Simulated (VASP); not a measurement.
Here is a VASP 6.6.1 calculation.

File INCAR:

```
  PREC = Accurate
  ENCUT = 600
  EDIFF = 1E-7
  ISMEAR = -1
  SIGMA = 0.1
  LREAL = F
  LASPH = T
  NELM = 120
  ALGO = Normal
  ISIF = 3
  LWAVE = F
  LCHARG = F
  IBRION = 2
  NSW = 60
  EDIFFG = -0.005
  PSTRESS = 930.0
  GGA_COMPAT = F
  NELMIN = 4
```

KPOINTS

```
Automatic mesh
0
Gamma
  19 19 10
```

File POSCAR:

```
F
1.0
    2.0272275529      0.0000000000      0.0000000000
   -1.0136137764      1.7556305600      0.0000000000
    0.0000000000      0.0000000000      3.2841086357
F
2
Direct
    0.3333333333      0.6666666667      0.2500000000
    0.6666666667      0.3333333333      0.7500000000
```

Potentials or basis: VASP PAW LDA potentials, release 64 (F).

The run is started by

```console
$ cat potpaw_LDA.64/F/POTCAR > POTCAR
$ mpirun -np 1 vasp_std > vasp.out
```

Q: What does it give for the space group after relaxing (to 0.1 Å)?

A: P6_3/mmc (No. 194).

Q: What does it give for the relaxed volume?

A: 5.94 Å³/atom.

Q: What does it give for the band gap on the k mesh?

A: Zero (bands 7 and 8 overlap by 2.34 eV).

Q: What does it give for the relaxed cell?

A: a = 2.204 Å, b = 2.204 Å, c = 2.827 Å, α = 90.00°, β = 90.00°, γ = 120.00°.

Stress tensor (GPa, compression positive):
```
92.98  0.00  0.00
 0.00 92.98  0.00
 0.00  0.00 93.07
```

Caveat: the cell is relaxed towards a set pressure, so the run minimises the enthalpy, not the energy.

The LDA cell relaxation behind this (2 atoms in its input) took 4.7 min (wall time) on one MPI rank of Intel Xeon (Emerald Rapids). The host was shared, so the time is rough.
